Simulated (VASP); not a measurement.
Input of a VASP 6.6.1 run:

Contents of INCAR:

```
PREC = Accurate
ENCUT = 520
EDIFF = 1E-6
ISMEAR = -1
SIGMA = 0.05
LREAL = F
LASPH = T
NELM = 120
ALGO = Normal
ISIF = 2
LWAVE = F
LCHARG = F
GGA = PS
NBANDS = 16
GGA_COMPAT = F
```

KPOINTS

```
regular mesh
0
Gamma
  6 6 4
```

Contents of POSCAR:

```
AlN
1.0
    3.1827460636      0.0000000000      0.0000000000
   -1.5913730318      2.7563389449      0.0000000000
    0.0000000000      0.0000000000      4.9110434937
Al N
2 2
Direct
    0.6666670000      0.3333330000      0.4935930000
    0.3333330000      0.6666670000      0.9935930000
    0.3333330000      0.6666670000      0.3824070000
    0.6666670000      0.3333330000      0.8824070000
```

Potentials or basis: VASP PAW PBE potentials, release 64 (Al, N).

Command:

```bash
$ cat potpaw_PBE.64/Al/POTCAR potpaw_PBE.64/N/POTCAR > POTCAR
$ mpirun -np 1 vasp_std > vasp.out
```

Question: What does it give for the pressure?

Answer: -6.1 GPa.

Question: Estimate the band gap on the k mesh.

Answer: 3.66 eV.

Question: What does it give for the largest force?

Answer: 0.006 eV/Å.

Stress tensor (GPa, compression positive):
```
-9.20  0.00  0.00
 0.00 -9.20  0.00
 0.00  0.00  0.01
```

Caveat: the stress differs along the axes, from -9 to 0 GPa; the PAW data sets were made with another functional, which shifts forces and pressure a little.

Cost: the PBEsol single point behind this (4 atoms in its input) took 10 s of wall time on one MPI rank of Intel Xeon 8481C. The host was shared with other jobs.
